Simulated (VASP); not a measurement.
# Al (P6_3/mmc) in VASP: further runs

Al is run at these levels: r2SCAN; tasks: single point.

Everything below comes from runs of VASP 6.6.1. Logs are shortened: lines on timing, memory, paths and dates and some standing lists are left out, and cuts for length are marked.

### 1 The cell of the first run

Symmetry: P6_3/mmc, No. 194, hexagonal system. The conventional cell has a = 2.668 Å, b = 2.668 Å, c = 4.924 Å, α = 90.00°, β = 90.00°, γ = 120.00°. Al (site symmetry -6m2) has 12 Al at 2.67 to 2.90 Å within 3.5 Å.

This isn't the form of Al at room conditions, which is fcc.

### 2 Single point, r2SCAN (strain -0.050 along x and y, +0.050 along z)

Input file POSCAR:

```
Al
1.0
    2.6676820717      0.0000000000      0.0000000000
   -1.3338410358      2.3102804434      0.0000000000
    0.0000000000      0.0000000000      4.9235346519
Al
2
Direct
    0.6666666667      0.3333333333      0.7500000000
    0.3333333333      0.6666666667      0.2500000000
```

Input file INCAR.step1:

```
SYSTEM = Al
PREC     = Accurate       ! precision mode
ENCUT    = 520            ! plane-wave cutoff, eV
ISMEAR   = 0              ! smearing method
SIGMA    = 0.15           ! smearing width, eV
LREAL    = .FALSE.        ! projectors in reciprocal space
LASPH    = .TRUE.         ! aspherical terms in the spheres
NELM     = 60             ! most SCF steps
NBANDS   = 10             ! bands
GGA      = PE             ! functional
ALGO     = Normal         ! electronic algorithm
EDIFF    = 1E-4           ! SCF threshold, eV
LWAVE    = .TRUE.         ! write WAVECAR
LCHARG   = .FALSE.        ! write CHGCAR
```

Input file INCAR.step2:

```
SYSTEM = Al
PREC     = Accurate       ! precision mode
ENCUT    = 520            ! plane-wave cutoff, eV
EDIFF    = 1E-7           ! SCF threshold, eV
ISMEAR   = 0              ! smearing method
SIGMA    = 0.15           ! smearing width, eV
LREAL    = .FALSE.        ! projectors in reciprocal space
LASPH    = .TRUE.         ! aspherical terms in the spheres
NELM     = 60             ! most SCF steps
ALGO     = Normal         ! electronic algorithm
ISIF     = 2              ! what is computed and relaxed
LWAVE    = .FALSE.        ! write WAVECAR
LCHARG   = .FALSE.        ! write CHGCAR
METAGGA  = R2SCAN         ! meta-GGA
LMIXTAU  = .TRUE.       
NBANDS   = 10             ! bands
ISTART   = 1
```

Input file KPOINTS:

```
regular mesh
0
G
  24 24 14
  0 0 0
```

Potentials or basis: VASP PAW PBE potentials, release 64 (Al).

On the command line:

```bash
> cat potpaw_PBE.64/Al/POTCAR > POTCAR
> cp INCAR.step1 INCAR
> mpirun -np 1 vasp_std > vasp.out
> cp INCAR.step2 INCAR
> mpirun -np 1 vasp_std > vasp.out
```

OUTCAR:

```text
SYSTEM = Al
   PREC = Accurate
   ENCUT = 520
   EDIFF = 1E-7
   ISMEAR = 0
   LREAL = .FALSE.
   LASPH = .TRUE.
   NELM = 60
   ISIF = 2
   METAGGA = R2SCAN
   ISTART = 1

 ion  position               nearest neighbor table
   1  0.667  0.333  0.750-   2 2.90   2 2.90   2 2.90   2 2.90   2 2.90   2 2.90
   2  0.333  0.667  0.250-   1 2.90   1 2.90   1 2.90   1 2.90   1 2.90   1 2.90

  LATTYP: Found a hexagonal cell.
 ALAT       =     2.6676820717
 C/A-ratio  =     1.8456227240

  Lattice vectors:

 A1 = (   2.6676820717,   0.0000000000,   0.0000000000)
 A2 = (  -1.3338410358,   2.3102804434,   0.0000000000)
 A3 = (   0.0000000000,   0.0000000000,   4.9235346519)

Analysis of symmetry for initial positions (statically):
=====================================================================
 Subroutine PRICEL returns:
 Original cell was already a primitive cell.

 Routine SETGRP: Setting up the symmetry group for a
 hexagonal supercell.

 Subroutine GETGRP returns: Found 24 space group operations
 (whereof 12 operations were pure point group operations)
 out of a pool of 24 trial point group operations.

The static configuration has the point symmetry D_3d.
 The point group associated with its full space group is D_6h.

Analysis of symmetry for dynamics (positions and initial velocities):
=====================================================================
 Subroutine PRICEL returns:
 Original cell was already a primitive cell.

 Routine SETGRP: Setting up the symmetry group for a
 hexagonal supercell.

 Subroutine GETGRP returns: Found 24 space group operations
 (whereof 12 operations were pure point group operations)
 out of a pool of 24 trial point group operations.

The dynamic configuration has the point symmetry D_3d.
 The point group associated with its full space group is D_6h.

 Subroutine INISYM returns: Found 24 space group operations
 (whereof 12 operations are pure point group operations),
 and found     1 'primitive' translations

----------------------------------------------------------------------------------------

                                     Primitive cell

  volume of cell :      30.3442

  direct lattice vectors                    reciprocal lattice vectors
     2.667682072  0.000000000  0.000000000     0.374857263  0.216423942  0.000000000
    -1.333841036  2.310280443  0.000000000     0.000000000  0.432847883  0.000000000
     0.000000000  0.000000000  4.923534652     0.000000000  0.000000000  0.203106116

  length of vectors
     2.667682072  2.667682072  4.923534652     0.432847883  0.432847883  0.203106116

  position of ions in fractional coordinates (direct lattice)
     0.666666667  0.333333333  0.750000000
     0.333333333  0.666666667  0.250000000

  ion indices of the primitive-cell ions
   primitive index   ion index
                 1           1
                 2           2

----------------------------------------------------------------------------------------

 KPOINTS: regular mesh

Automatic generation of k-mesh.
 Grid dimensions read from file:
 generate k-points for:   24   24   14

 Generating k-lattice:

  Cartesian coordinates                     Fractional coordinates (reciprocal lattice)
     0.015619053  0.009017664  0.000000000     0.041666667  0.000000000  0.000000000
     0.000000000  0.018035328  0.000000000     0.000000000  0.041666667  0.000000000
     0.000000000  0.000000000  0.014507580     0.000000000  0.000000000  0.071428571

  Length of vectors
     0.018035328  0.018035328  0.014507580

  Shift w.r.t. Gamma in fractional coordinates (k-lattice)
     0.000000000  0.000000000  0.000000000

 Subroutine IBZKPT returns following result:
 ===========================================

 Found    488 irreducible k-points:

 Following reciprocal coordinates:
            Coordinates               Weight
  0.000000  0.000000  0.000000      1.000000
  0.041667  0.000000  0.000000      6.000000
  0.083333  0.000000  0.000000      6.000000
  0.125000  0.000000  0.000000      6.000000
  0.166667 -0.000000  0.000000      6.000000
  0.208333  0.000000  0.000000      6.000000
[... 16 lines left out ...]
  0.416667  0.041667  0.000000     12.000000
  0.458333  0.041667  0.000000     12.000000
 [... further k-points ...]
   k-points           NKPTS =    488   k-points in BZ     NKDIM =    488   number of bands    NBANDS=     10
   number of dos      NEDOS =    301   number of ions     NIONS =      2
   total plane-waves  NPLWV =  16000
   dimension x,y,z NGX =    20 NGY =   20 NGZ =   40
   dimension x,y,z NGXF=    40 NGYF=   40 NGZF=   80
   ions per type =               2
   NGX,Y,Z   is equivalent  to a cutoff of  12.46, 12.46, 13.51 a.u.
   NGXF,Y,Z  is equivalent  to a cutoff of  24.93, 24.93, 27.01 a.u.
 SYSTEM =  Al
   PREC   = accura    normal or accurate (medium, high low for compatibility)
   ISTART =      1    job   : 0-new  1-cont  2-samecut
   ICHARG =      0    charge: 1-file 2-atom 10-const
   ISPIN  =      1    spin polarized calculation?
   LNONCOLLINEAR =      F non collinear calculations
   LSORBIT =      F    spin-orbit coupling
   LASPH  =      T    aspherical Exc in radial PAW
   ENCUT  =  520.0 eV  38.22 Ry    6.18 a.u.   4.96  4.96  9.15*2*pi/ulx,y,z
   NELM   =     60;   NELMIN=  2; NELMDL=  0     # of ELM steps
   EDIFF  = 0.1E-06   stopping-criterion for ELM
   LREAL  =      F    real-space projection
   EDIFFG = 0.1E-05   stopping-criterion for IOM
   NSW    =      0    number of steps for IOM
   IBRION =     -1    ionic relax: 0-MD 1-quasi-New 2-CG
   NFREE  =      0    steps in history (QN), initial steepest desc. (CG)
   ISIF   =      2    stress and relaxation
   ISYM   =      2    0-nonsym 1-usesym 2-fastsym
   POTIM  = 0.5000    time-step for ionic-motion
   TEBEG  =    0.0;   TEEND  =   0.0 temperature during run
   PSTRESS=    0.0 pullay stress
   NELECT =       6.0000    total number of electrons
   NUPDOWN=      -1.0000    fix difference up-down
   EMIN   =  10.00;   EMAX   =-10.00  energy-range for DOS
   EFERMI =   0.00;   METHOD = LEGACY
   ISMEAR =     0;   SIGMA  =   0.15  broadening in eV -4-tet -1-fermi 0-gaus
   EFERMI_NEDOS =   21; number of points for ismear=-14 and -15
   IALGO  =     38    algorithm
   IMIX   =      4    mixing-type and parameters
     AMIX     =   0.40;   BMIX     =  1.00
     AMIX_MAG =   1.60;   BMIX_MAG =  1.00
  volume/ion in A,a.u.               =      15.17       102.39
  Fermi-wavevector in a.u.,A,eV,Ry     =   0.953747  1.802321 12.376321  0.909634
  Thomas-Fermi vector in A             =   2.082431
   LORBIT       =      0    0 simple, 1 ext, 2 COOP (PROOUT), +10 PAW based schemes
   METAGGA = R2SCAN    functional components
   LHFCALC =     F    Hartree Fock is set to
   AEXX    =    0.0000 exact exchange contribution
   IVDW    =     0    specifies the selected vdW correction
   LEPSILON=     F    determine dielectric tensor
   LRPA    =     F    only Hartree local field effects (RPA)
 non-spin polarized calculation
 Gauss-broadening in eV      SIGMA  =   0.15
  energy-cutoff  :      520.00
  volume of cell :       30.34
 maximum number of plane-waves:       855
 NGX is ok and might be reduce to    20

 number of electron       6.0000000 magnetization

 Free energy of the ion-electron system (eV)
  ---------------------------------------------------
  ext. energy  EPLUGINS =         0.00000000
  ---------------------------------------------------
  free energy    TOTEN  =       -13.28433594 eV

  energy without entropy =      -13.27593911  energy(sigma->0) =      -13.28013753

 E-fermi :   8.8817     XC(G=0): -11.2210

 val. band max:        8.8772203657   @ k =   0.2917   0.2500   0.0714
 cond. band min:       8.8850819362   @ k =   0.4583   0.0833   0.0714
 fundamental gap:      0.0078615705
 Fermi energy:         8.8817169225

 k-point     1 :       0.0000    0.0000    0.0000
  band No.  band energies     occupation
      1      -3.5488      2.00000
      2       2.6871      2.00000
      3       2.8991      2.00000
      4      19.7239      0.00000
      5      21.0504      0.00000
      6      22.7346      0.00000
      7      22.7346      0.00000
      8      23.1675      0.00000
      9      23.1676      0.00000
     10      26.6574      0.00000

 k-point     2 :       0.0417    0.0000    0.0000
  band No.  band energies     occupation
      1      -3.4978      2.00000
      2       2.7363      2.00000
      3       2.9471      2.00000
      4      19.6761      0.00000
      5      21.0909      0.00000
      6      21.6104      0.00000
      7      22.0188      0.00000
      8      23.2014      0.00000
      9      23.8921      0.00000
     10      26.6110      0.00000

 k-point     3 :       0.0833    0.0000    0.0000
  band No.  band energies     occupation
      1      -3.3447      2.00000
      2       2.8837      2.00000
      3       3.0911      2.00000
      4      19.1527      0.00000
      5      20.4043      0.00000
      6      21.1809      0.00000
      7      21.2124      0.00000
      8      22.4318      0.00000
      9      24.6115      0.00000
     10      25.5795      0.00000

 k-point     4 :       0.1250    0.0000    0.0000
  band No.  band energies     occupation
      1      -3.0901      2.00000
      2       3.1282      2.00000
      3       3.3313      2.00000
      4      17.5948      0.00000
      5      20.1586      0.00000
      6      20.4072      0.00000
      7      21.3215      0.00000
      8      21.4144      0.00000
      9      23.9576      0.00000
     10      24.5656      0.00000
[... 222 lines left out ...]
 k-point    22 :       0.3750    0.0417    0.0000
  band No.  band energies     occupation
      1       1.0067      2.00000
      2       6.1306      2.00000
      3       7.2732      2.00000
      4       7.9415      2.00000
      5      12.6486      0.00000
      6      13.0938      0.00000
      7      16.5047      0.00000
      8      19.9108      0.00000
      9      21.4538      0.00000
     10      22.1227      0.00000

 k-point    23 :       0.4167    0.0417    0.0000
  band No.  band energies     occupation
      1       1.9795      2.00000
      2       5.3025      2.00000
      3       8.2301      2.00000
      4       8.3211      2.00000
      5      11.5028      0.00000
      6      11.7514      0.00000
      7      16.3002      0.00000
      8      19.7650      0.00000
      9      21.3346      0.00000
     10      21.9272      0.00000

 k-point    24 :       0.4583    0.0417    0.0000
  band No.  band energies     occupation
      1       3.0251      2.00000
      2       4.1799      2.00000
      3       9.0702      0.07562
      4       9.2516      0.00049
      5      10.5175      0.00000
      6      10.5368      0.00000
      7      16.1996      0.00000
      8      19.6885      0.00000
      9      21.2744      0.00000
     10      21.8292      0.00000

 [... further k-points ...]
[... 5 lines left out ...]
  --------------------------------------------------------------------------------------
  -------------------------------------------------------------------------------------
  Total        2.2507831      2.2507831     -0.4050355      0.0000000     -0.0000000      0.0000000
  in kB      118.8415926    118.8415926    -21.3859170      0.0000000     -0.0000000      0.0000000
  external PRESSURE =      72.0990894 kB  Pullay stress =       0.0000000 kB

 VOLUME and BASIS-vectors are now :
 -----------------------------------------------------------------------------
  energy-cutoff  :      520.00
  volume of cell :       30.34
      direct lattice vectors                 reciprocal lattice vectors
     2.667682072  0.000000000  0.000000000     0.374857263  0.216423942  0.000000000
    -1.333841036  2.310280443  0.000000000     0.000000000  0.432847883  0.000000000
     0.000000000  0.000000000  4.923534652     0.000000000  0.000000000  0.203106116

 POSITION                                       TOTAL-FORCE (eV/Angst)
 -----------------------------------------------------------------------------------
      1.33384      0.77009      3.69265         0.000000     -0.000000     -0.000000
     -0.00000      1.54019      1.23088        -0.000000      0.000000      0.000000
 -----------------------------------------------------------------------------------
    total drift:                                0.000000     -0.000000      0.000000

  FREE ENERGIE OF THE ION-ELECTRON SYSTEM (eV)
  ---------------------------------------------------
  free  energy   TOTEN  =       -13.2843359404 eV

  energy  without entropy=      -13.2759391108  energy(sigma->0) =      -13.28013753
```

It took 6.3 min on 1 thread of Oxide Virtual Turin-like, shared host; peak memory 0.21 GiB.

What came out:

- Free energy: -13.2843 eV
- Pressure: 7.2 GPa
- Band gap on the k mesh: zero (bands 3 and 4 overlap by 6.44 eV)

Stress tensor (GPa, compression positive):
```
11.88  0.00  0.00
 0.00 11.88  0.00
 0.00  0.00 -2.14
```

Caveat: the cell differs from its parent crystal (strain -0.050 along x and y, +0.050 along z); the stress differs along the axes, from -2 to 12 GPa; the PAW data sets were made with another functional, which shifts forces and pressure a little.

### 3 Single point, r2SCAN (strain +0.000 along x and y, -0.050 along z)

Input file POSCAR:

```
Al
1.0
    2.8080863913      0.0000000000      0.0000000000
   -1.4040431956      2.4318741509      0.0000000000
    0.0000000000      0.0000000000      4.4546265899
Al
2
Direct
    0.6666666667      0.3333333333      0.7500000000
    0.3333333333      0.6666666667      0.2500000000
```

Input file INCAR.step1:

```
SYSTEM = Al
  PREC = Accurate
  ENCUT = 520
  ISMEAR = 0
  SIGMA = 0.15
  LREAL = .FALSE.
  LASPH = .TRUE.
  NELM = 100
  NBANDS = 10
  GGA = PE
  ALGO = Normal
  EDIFF = 1E-4
  LWAVE = .TRUE.
  LCHARG = .FALSE.
```

Input file INCAR.step2:

```
SYSTEM = Al
  PREC = Accurate
  ENCUT = 520
  EDIFF = 1E-6
  ISMEAR = 0
  SIGMA = 0.15
  LREAL = .FALSE.
  LASPH = .TRUE.
  NELM = 100
  ALGO = Normal
  ISIF = 2
  LWAVE = .FALSE.
  LCHARG = .FALSE.
  METAGGA = R2SCAN
  LMIXTAU = .TRUE.
  NBANDS = 10
  ISTART = 1
```

Input file KPOINTS:

```
Automatic mesh
0
G
  24 24 14
  0 0 0
```

Potentials or basis: VASP PAW PBE potentials, release 64 (Al).

On the command line:

```bash
> cat potpaw_PBE.64/Al/POTCAR > POTCAR
> cp INCAR.step1 INCAR
> mpirun -np 1 vasp_std > vasp.out
> cp INCAR.step2 INCAR
> mpirun -np 1 vasp_std > vasp.out
```

It took 7.5 min on 1 thread of Oxide Virtual Turin-like, shared host; peak memory 0.21 GiB.

It converged, with:

```yaml
Free_energy: -13.3738 eV
Pressure: 4.8 GPa
Band_gap_on_the_k_mesh: zero (bands 3 and 4 overlap by 8.58 eV)
```

Stress tensor (GPa, compression positive):
```
3.59 0.00 0.00
0.00 3.59 0.00
0.00 0.00 7.21
```

Levels at points of the mesh, in eV from the Fermi level:
```tsv
k point	band 1	band 2	band 3	band 4	band 5	band 6	band 7
(0.00, 0.00, 0.00)	-12.46	-5.17	-4.29	11.49	11.49	11.69	11.69
(0.50, 0.00, 0.00)	-6.00	-5.99	0.61	1.38	1.73	2.32	6.00
(0.00, 0.00, 0.50)	-10.50	-10.50	4.42	4.42	12.62	12.62	12.62
(0.50, 0.00, 0.50)	-4.58	-4.58	-3.54	-3.54	7.66	7.66	8.15
```

Caveat: the cell differs from its parent crystal (strain +0.000 along x and y, -0.050 along z); the cell stands under pressure; the PAW data sets were made with another functional, which shifts forces and pressure a little.

(Part 1 of 2 ends here.)
